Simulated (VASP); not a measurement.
# BaTiO3 in VASP: further runs

Runs on BaTiO3. Level: PBEsol. Tasks: electric field gradients.

Everything below comes from runs of VASP 6.6.1. Logs are shortened: lines on timing, memory, paths and dates and some standing lists are left out, and cuts for length are marked.

## Step 1: The cell of the first run

The structure is monoclinic, space group Cm (No. 8). The conventional cell has a = 5.601 Å, b = 5.713 Å, c = 4.018 Å, α = 90.00°, β = 91.63°, γ = 90.00°. Ba (site symmetry m) has 12 O at 2.76 to 2.91 Å and 8 Ti at 3.36 to 3.54 Å within 3.6 Å. Within 2.5 Å of Ti (site symmetry m) lie 6 O at 1.87 to 2.15 Å. O (site symmetry m) has 2 Ti at 1.87 to 2.15 Å within 2.5 Å. Within 3.0 Å of O (site symmetry 1) lie 2 Ti at 2.00 to 2.01 Å and 4 Ba at 2.76 to 2.91 Å and 8 O at 2.80 to 2.87 Å.

## Step 2: Electric field gradients, PBEsol (equal xy, yz and zx shear strains of -2 %)

Contents of INCAR:

```
PREC = Accurate
ENCUT = 520
EDIFF = 1E-8
ISMEAR = -1
SIGMA = 0.08
LREAL = F
LASPH = T
NELM = 80
ALGO = Normal
ISIF = 2
LWAVE = F
LCHARG = F
GGA = PS
LEFG = T
NBANDS = 28
```

Contents of KPOINTS:

```
regular mesh
0
Gamma
  7 7 7
```

Contents of POSCAR:

```
BaTiO3
1.0
    3.9998000000     -0.0399980000     -0.0399980000
   -0.0399980000      3.9998000000     -0.0399980000
   -0.0401800000     -0.0401800000      4.0180000000
Ba Ti O
1 1 3
Direct
    0.0000000000      0.0000000000      0.0000000000
    0.5000000000      0.5000000000      0.4820000000
    0.5000000000      0.5000000000      0.0160000000
    0.5000000000      0.0000000000      0.5150000000
    0.0000000000      0.5000000000      0.5150000000
```

Potentials or basis: VASP PAW PBE potentials, release 64 (Ba_sv, Ti_sv, O).

Launch:

```console
$ cat potpaw_PBE.64/Ba_sv/POTCAR potpaw_PBE.64/Ti_sv/POTCAR potpaw_PBE.64/O/POTCAR > POTCAR
$ mpirun -np 1 vasp_std > vasp.out
```

OUTCAR:

```text
PREC = Accurate
   ENCUT = 520
   EDIFF = 1E-8
   ISMEAR = -1
   LREAL = F
   LASPH = T
   NELM = 80
   ISIF = 2
   GGA = PS

 ion  position               nearest neighbor table
   1  0.000  0.000  0.000-   5 2.76   4 2.76   3 2.80   3 2.80   5 2.82   4 2.82   4 2.85   5 2.85
                             3 2.86   3 2.86   4 2.91   5 2.91   2 3.36   2 3.44   2 3.45   2 3.45
   2  0.500  0.500  0.482-   3 1.87   4 2.00   5 2.00   4 2.01   5 2.01   3 2.15   1 3.36   1 3.44
                             1 3.45   1 3.45   1 3.45   1 3.53   1 3.53   1 3.54
   3  0.500  0.500  0.016-   2 1.87   2 2.15   1 2.80   1 2.80   1 2.86   1 2.86
   4  0.500  0.000  0.515-   2 2.00   2 2.01   1 2.76   1 2.82   1 2.85   1 2.91
   5  0.000  0.500  0.515-   2 2.00   2 2.01   1 2.76   1 2.82   1 2.85   1 2.91

  LATTYP: Found a base centered monoclinic cell.
 ALAT       =     5.6005770344
 B/A-ratio  =     1.0200979445
 C/A-ratio  =     1.2140916598
 COS(beta)  =    -0.8068647163

  Lattice vectors:

 A1 = (  -3.9998000000,   0.0399980000,   0.0399980000)
 A2 = (   0.0399980000,  -3.9998000000,   0.0399980000)
 A3 = (   3.9196220000,   3.9196220000,   3.9380040000)

Analysis of symmetry for initial positions (statically):
=====================================================================
 Subroutine PRICEL returns:
 Original cell was already a primitive cell.

 Routine SETGRP: Setting up the symmetry group for a
 base centered monoclinic supercell.

 Subroutine GETGRP returns: Found  2 space group operations
 (whereof  2 operations were pure point group operations)
 out of a pool of  4 trial point group operations.

The static configuration has the point symmetry C_1h.

Analysis of symmetry for dynamics (positions and initial velocities):
=====================================================================
 Subroutine PRICEL returns:
 Original cell was already a primitive cell.

 Routine SETGRP: Setting up the symmetry group for a
 base centered monoclinic supercell.

 Subroutine GETGRP returns: Found  2 space group operations
 (whereof  2 operations were pure point group operations)
 out of a pool of  4 trial point group operations.

The dynamic configuration has the point symmetry C_1h.

 Subroutine INISYM returns: Found  2 space group operations
 (whereof  2 operations are pure point group operations),
 and found     1 'primitive' translations

[... 149 lines left out ...]

 val. band max:        3.6369251777   @ k =   0.4286   0.4286   0.4286
 cond. band min:       5.4345564533   @ k =   0.0000   0.0000   0.0000
 fundamental gap:      1.7976312756
 Fermi energy:         4.6257409894

 k-point     1 :       0.0000    0.0000    0.0000
  band No.  band energies     occupation
      1     -52.6020      2.00000
      2     -28.9733      2.00000
      3     -28.9306      2.00000
      4     -28.9169      2.00000
      5     -21.1044      2.00000
      6     -13.1395      2.00000
[... 733 lines left out ...]
     27       9.7036      0.00000
     28      11.4470      0.00000

 [... further k-points ...]
[... 5 lines left out ...]
  --------------------------------------------------------------------------------------
  -------------------------------------------------------------------------------------
  Total       -0.8807926     -0.8807926     -0.2480262      1.0026627      0.9667181      0.9667180
  in kB      -21.9598269    -21.9598269     -6.1837630     24.9982798     24.1021141     24.1021109
  external PRESSURE =     -16.7011389 kB  Pullay stress =       0.0000000 kB

 VOLUME and BASIS-vectors are now :
 -----------------------------------------------------------------------------
  energy-cutoff  :      520.00
  volume of cell :       64.26
      direct lattice vectors                 reciprocal lattice vectors
     3.999800000 -0.039998000 -0.039998000     0.250063018  0.002525889  0.002525889
    -0.039998000  3.999800000 -0.039998000     0.002525889  0.250063018  0.002525889
    -0.040180000 -0.040180000  4.018000000     0.002514448  0.002514448  0.248930329

 POSITION                                       TOTAL-FORCE (eV/Angst)
 -----------------------------------------------------------------------------------
      0.00000      0.00000      0.00000        -0.000928     -0.000928     -0.082240
      1.96053      1.96053      1.89668         0.046246      0.046246      0.042666
      1.97926      1.97926      0.02429        -0.022846     -0.022846      0.365874
      1.97921     -0.04069      2.04927        -0.019356     -0.003116     -0.163150
     -0.04069      1.97921      2.04927        -0.003116     -0.019356     -0.163150
 -----------------------------------------------------------------------------------
    total drift:                                0.000091      0.000091     -0.000230

  FREE ENERGIE OF THE ION-ELECTRON SYSTEM (eV)
  ---------------------------------------------------
  free  energy   TOTEN  =       -41.9582475562 eV

  energy  without entropy=      -41.9582459121  energy(sigma->0) =      -41.95824673

 Electric field gradients (V/A^2)
---------------------------------------------------------------------
 ion       V_xx      V_yy      V_zz      V_xy      V_xz      V_yz
---------------------------------------------------------------------
   1       2.208     2.208    -4.417   -12.046   -12.153   -12.153
   2       1.138     1.138    -2.276     3.610     3.724     3.724
   3      -7.128    -7.128    14.255     0.136    -2.291    -2.291
   4     -12.215    25.464   -13.249    -2.683     0.150    -2.580
   5      25.464   -12.215   -13.249    -2.683    -2.580     0.150
---------------------------------------------------------------------

 Electric field gradients after diagonalization (V/A^2)
 (convention: |V_zz| > |V_xx| > |V_yy|)
----------------------------------------------------------------------
 ion       V_xx      V_yy      V_zz     asymmetry (V_yy - V_xx)/ V_zz
----------------------------------------------------------------------
   1      14.254    10.272   -24.526       0.162
   2      -5.093    -2.472     7.566       0.346
   3      -7.475    -7.264    14.738       0.014
   4     -13.421   -12.404    25.825       0.039
   5     -13.421   -12.404    25.825       0.039
----------------------------------------------------------------------

           NMR quadrupolar parameters

 Cq : quadrupolar parameter    Cq=e*Q*V_zz/h
 eta: asymmetry parameters     (V_yy - V_xx)/ V_zz
 Q  : nuclear electric quadrupole moment in mb (millibarn)
----------------------------------------------------------------------
 ion       Cq(MHz)       eta       Q (mb)
----------------------------------------------------------------------
   1      -0.059       0.162       1.000
   2       0.018       0.346       1.000
   3       0.036       0.014       1.000
   4       0.062       0.039       1.000
   5       0.062       0.039       1.000
----------------------------------------------------------------------
```

stdout:

```text
POSCAR found type information on POSCAR BaTiO
 POSCAR found :  3 types and       5 ions
 scaLAPACK will be used
 -----------------------------------------------------------------------------
|                                                                             |
|                                                                             |
|     You enforced a specific xc type in the INCAR file but a different       |
|     I HOPE YOU KNOW WHAT YOU ARE DOING!                                     |
|                                                                             |
 -----------------------------------------------------------------------------

 LDA part: xc-table for (Slater+PW92), standard interpolation
 POSCAR, INCAR and KPOINTS ok, starting setup
 FFT: planning ... GRIDC
 FFT: planning ... GRID_SOFT
 FFT: planning ... GRID
 WAVECAR not read
 entering main loop
ion   1

ion   2

ion   3
[... 18 lines left out ...]
     0.0000293     2.4409838    -0.0270727     9.1747766     2.3479949   -14.8938327
     0.0000403     2.4409834    -0.0270727     9.1747749     2.3479945   -14.8938299
     0.0000555     2.4409827    -0.0270726     9.1747719     2.3479938   -14.8938251
     0.0000765     2.4409814    -0.0270726     9.1747670     2.3479927   -14.8938169
```

Run time: 91 s. Hardware: 1 thread of Intel Xeon 6975P-C (Granite Rapids), shared host; peak memory 0.3 GiB.

What came out:

```yaml
Free_energy: -41.9582 eV
Pressure: -1.7 GPa
Largest_force: 0.367 eV/Å
Band_gap_on_the_k_mesh: 1.80 eV (least direct gap 1.94 eV)
Largest_electric_field_gradient_by_atom: Ba -24.5; Ti +7.6; O +14.7, +25.8 (each value once) V/Å²
```

Forces in eV/Å, atoms in the order of the input:
```
Ba  -0.001 -0.001 -0.082
Ti   0.046  0.046  0.043
O   -0.023 -0.023  0.366
O   -0.019 -0.003 -0.163
O   -0.003 -0.019 -0.163
```

Levels at points of the mesh, in eV from the valence-band top:
| k point | band 18 | band 19 | band 20 | band 21 | band 22 | band 23 |
| --- | --- | --- | --- | --- | --- | --- |
| (0.00, 0.00, 0.00) | -0.31 | -0.30 | -0.15 | 1.80 | 2.09 | 2.14 |

Electric field gradients, principal values (V/Å²):
| atom | least | middle | greatest (by size) |
| --- | --- | --- | --- |
| 1 Ba | 10.272 | 14.254 | -24.526 |
| 2 Ti | -2.472 | -5.093 | 7.566 |
| 3 O | -7.264 | -7.475 | 14.738 |
| 4 O | -12.404 | -13.421 | 25.825 |
| 5 O | -12.404 | -13.421 | 25.825 |

Caveat: the cell differs from its parent crystal (equal xy, yz and zx shear strains of -2 %); without QUAD_EFG the Cq values of the log hold for a quadrupole moment of 1 mb, not for the nuclei; the PAW data sets were made with another functional, which shifts forces and pressure a little; spin-orbit coupling is left out, which moves the levels of the heavy elements.

## Step 3: Electric field gradients, PBEsol (equal xy, yz and zx shear strains of +1 %)

Contents of INCAR:

```
SYSTEM = BaTiO3
PREC = Accurate
ENCUT = 520
EDIFF = 1E-8
ISMEAR = -1
SIGMA = 0.08
LREAL = .FALSE.
LASPH = .TRUE.
NELM = 100
ALGO = Normal
ISIF = 2
LWAVE = .FALSE.
LCHARG = .FALSE.
GGA = PS
LEFG = .TRUE.
NBANDS = 28
```

Contents of KPOINTS:

```
regular mesh
0
G
  7 7 7
  0 0 0
```

Edit POSCAR of step 2 so:

```diff
@@ -2,5 +2,5 @@
 1.0
-    3.9998000000     -0.0399980000     -0.0399980000
-   -0.0399980000      3.9998000000     -0.0399980000
-   -0.0401800000     -0.0401800000      4.0180000000
+    3.9998000000      0.0199990000      0.0199990000
+    0.0199990000      3.9998000000      0.0199990000
+    0.0200900000      0.0200900000      4.0180000000
 Ba Ti O
```

Potentials or basis: VASP PAW PBE potentials, release 64 (Ba_sv, Ti_sv, O).

Launch:

```console
$ cat potpaw_PBE.64/Ba_sv/POTCAR potpaw_PBE.64/Ti_sv/POTCAR potpaw_PBE.64/O/POTCAR > POTCAR
$ mpirun -np 1 vasp_std > vasp.out
```

OUTCAR:

```text
SYSTEM = BaTiO3
   PREC = Accurate
   ENCUT = 520
   EDIFF = 1E-8
   ISMEAR = -1
   LREAL = .FALSE.
   LASPH = .TRUE.
   NELM = 100
   ISIF = 2
   GGA = PS

 ion  position               nearest neighbor table
   1  0.000  0.000  0.000-   4 2.78   5 2.78   5 2.81   4 2.81   3 2.81   3 2.81   3 2.84   3 2.84
                             4 2.86   5 2.86   4 2.89   5 2.89   2 3.42   2 3.42   2 3.42   2 3.46
   2  0.500  0.500  0.482-   3 1.87   4 2.00   5 2.00   4 2.01   5 2.01   3 2.15   1 3.42   1 3.42
                             1 3.42   1 3.46   1 3.50   1 3.50   1 3.50   1 3.55
   3  0.500  0.500  0.016-   2 1.87   2 2.15   1 2.81   1 2.81   1 2.84   1 2.84
   4  0.500  0.000  0.515-   2 2.00   2 2.01   1 2.78   1 2.81   1 2.86   1 2.89
   5  0.000  0.500  0.515-   2 2.00   2 2.01   1 2.78   1 2.81   1 2.86   1 2.89

  LATTYP: Found a base centered monoclinic cell.
 ALAT       =     5.6849949728
 B/A-ratio  =     0.9900252466
 C/A-ratio  =     0.7067905017
 COS(beta)  =    -0.0141062544

  Lattice vectors:

 A1 = (  -3.9998000000,  -0.0199990000,  -0.0199990000)
 A2 = (  -0.0199990000,  -3.9998000000,  -0.0199990000)
 A3 = (   0.0200900000,   0.0200900000,   4.0180000000)

Analysis of symmetry for initial positions (statically):
=====================================================================
 Subroutine PRICEL returns:
 Original cell was already a primitive cell.

 Routine SETGRP: Setting up the symmetry group for a
 base centered monoclinic supercell.

 Subroutine GETGRP returns: Found  2 space group operations
 (whereof  2 operations were pure point group operations)
 out of a pool of  4 trial point group operations.

The static configuration has the point symmetry C_1h.

Analysis of symmetry for dynamics (positions and initial velocities):
[... 924 lines left out ...]
  Total       -0.9173833     -0.9173833     -0.2823725     -0.4951470     -0.4774150     -0.4774149
  in kB      -22.8669056    -22.8669056     -7.0384824    -12.3421478    -11.9001541    -11.9001526
  external PRESSURE =     -17.5907645 kB  Pullay stress =       0.0000000 kB

 VOLUME and BASIS-vectors are now :
 -----------------------------------------------------------------------------
  energy-cutoff  :      520.00
  volume of cell :       64.28
      direct lattice vectors                 reciprocal lattice vectors
     3.999800000  0.019999000  0.019999000     0.250024940 -0.001243905 -0.001243905
     0.019999000  3.999800000  0.019999000    -0.001243905  0.250024940 -0.001243905
     0.020090000  0.020090000  4.018000000    -0.001238271 -0.001238271  0.248892423

 POSITION                                       TOTAL-FORCE (eV/Angst)
 -----------------------------------------------------------------------------------
      0.00000      0.00000      0.00000        -0.001130     -0.001130     -0.082807
      2.01958      2.01958      1.95667        -0.023210     -0.023210      0.047047
      2.01022      2.01022      0.08429         0.012548      0.012548      0.362699
      2.01025      0.02035      2.07927         0.010305      0.001488     -0.163469
      0.02035      2.01025      2.07927         0.001488      0.010305     -0.163469
 -----------------------------------------------------------------------------------
    total drift:                                0.000003      0.000003     -0.000217

  FREE ENERGIE OF THE ION-ELECTRON SYSTEM (eV)
  ---------------------------------------------------
  free  energy   TOTEN  =       -41.9803189148 eV

  energy  without entropy=      -41.9803173937  energy(sigma->0) =      -41.98031815

 Electric field gradients (V/A^2)
---------------------------------------------------------------------
 ion       V_xx      V_yy      V_zz      V_xy      V_xz      V_yz
---------------------------------------------------------------------
   1       2.214     2.214    -4.427     6.621     6.672     6.672
   2       1.143     1.143    -2.287    -1.784    -1.838    -1.838
   3      -7.108    -7.108    14.216    -0.029     1.177     1.177
   4     -12.202    25.423   -13.221     1.372    -0.035     1.324
   5      25.423   -12.202   -13.221     1.372     1.324    -0.035
---------------------------------------------------------------------

 Electric field gradients after diagonalization (V/A^2)
 (convention: |V_zz| > |V_xx| > |V_yy|)
----------------------------------------------------------------------
 ion       V_xx      V_yy      V_zz     asymmetry (V_yy - V_xx)/ V_zz
----------------------------------------------------------------------
   1      -9.329    -4.408    13.737       0.358
   2       2.927     1.263    -4.190       0.397
   3      -7.266    -7.079    14.345       0.013
   4     -13.273   -12.246    25.518       0.040
   5     -13.273   -12.246    25.518       0.040
----------------------------------------------------------------------

           NMR quadrupolar parameters

 Cq : quadrupolar parameter    Cq=e*Q*V_zz/h
 eta: asymmetry parameters     (V_yy - V_xx)/ V_zz
 Q  : nuclear electric quadrupole moment in mb (millibarn)
----------------------------------------------------------------------
 ion       Cq(MHz)       eta       Q (mb)
----------------------------------------------------------------------
   1       0.033       0.358       1.000
   2      -0.010       0.397       1.000
   3       0.035       0.013       1.000
   4       0.062       0.040       1.000
   5       0.062       0.040       1.000
----------------------------------------------------------------------
```

OSZICAR:

```text
N       E                     dE             d eps       ncg     rms          rms(c)
DAV:   1     0.429921656694E+03    0.42992E+03   -0.20798E+04  5600   0.155E+03
DAV:   2    -0.579897755470E+01   -0.43572E+03   -0.41462E+03  6392   0.426E+02
DAV:   3    -0.499071741876E+02   -0.44108E+02   -0.43681E+02  7776   0.133E+02
DAV:   4    -0.521266431823E+02   -0.22195E+01   -0.22151E+01  8572   0.252E+01
DAV:   5    -0.521875588990E+02   -0.60916E-01   -0.60905E-01  7512   0.339E+00    0.228E+01
DAV:   6    -0.422441862753E+02    0.99434E+01   -0.52896E+01  8352   0.657E+01    0.988E+00
DAV:   7    -0.421566401951E+02    0.87546E-01   -0.94445E+00  7592   0.222E+01    0.685E+00
DAV:   8    -0.419741393093E+02    0.18250E+00   -0.80603E-01  6836   0.840E+00    0.287E+00
DAV:   9    -0.420029106291E+02   -0.28771E-01   -0.23258E-01  7712   0.337E+00    0.137E+00
DAV:  10    -0.419810960504E+02    0.21815E-01   -0.11703E-01  6600   0.360E+00    0.317E-01
DAV:  11    -0.419805231989E+02    0.57285E-03   -0.54652E-03  7156   0.526E-01    0.871E-02
DAV:  12    -0.419803599102E+02    0.16329E-03   -0.48217E-04  6748   0.180E-01    0.449E-02
DAV:  13    -0.419803224200E+02    0.37490E-04   -0.23848E-04  7348   0.155E-01    0.231E-02
DAV:  14    -0.419803199246E+02    0.24953E-05   -0.57852E-05  7704   0.521E-02    0.101E-02
DAV:  15    -0.419803196261E+02    0.29850E-06   -0.12706E-05  7532   0.313E-02    0.841E-03
DAV:  16    -0.419803192742E+02    0.35196E-06   -0.54192E-06  7312   0.230E-02    0.522E-03
DAV:  17    -0.419803189181E+02    0.35606E-06   -0.17133E-06  7232   0.130E-02    0.900E-04
DAV:  18    -0.419803189148E+02    0.32833E-08   -0.53988E-08  6352   0.176E-03
   1 F= -.41980319E+02 E0= -.41980318E+02  d E =-.152114E-05
```

Wall time 83 s (1 thread of Intel Xeon 6975P-C (Granite Rapids), shared host); peak memory 0.3 GiB.

Results:

```
Free energy                             : -41.9803 eV
Pressure                                : -1.8 GPa
Largest force                           : 0.363 eV/Å
Band gap on the k mesh                  : 1.82 eV (least direct gap 2.02 eV)
Largest electric field gradient by atom : Ba +13.7; Ti -4.2; O +14.3, +25.5 (each value once) V/Å²
```

Forces on the atoms (eV/Å):
```
Ba  -0.001 -0.001 -0.083
Ti  -0.023 -0.023  0.047
O    0.013  0.013  0.363
O    0.010  0.001 -0.163
O    0.001  0.010 -0.163
```

Levels at points of the mesh, in eV from the valence-band top:
```
           k point  band 18  band 19  band 20  band 21  band 22  band 23
(0.00, 0.00, 0.00)    -0.31    -0.24    -0.21     1.82     2.10     2.14
```

Electric field gradients, principal values (V/Å²):
```tsv
atom	least	middle	greatest (by size)
1 Ba	-4.408	-9.329	13.737
2 Ti	1.263	2.927	-4.190
3 O	-7.079	-7.266	14.345
4 O	-12.246	-13.273	25.518
5 O	-12.246	-13.273	25.518
```

Caveat: the cell differs from its parent crystal (equal xy, yz and zx shear strains of +1 %); without QUAD_EFG the Cq values of the log hold for a quadrupole moment of 1 mb, not for the nuclei; the PAW data sets were made with another functional, which shifts forces and pressure a little; spin-orbit coupling is left out, which moves the levels of the heavy elements. A k mesh can miss the band edges.

(Part 1 of 3 ends here.)
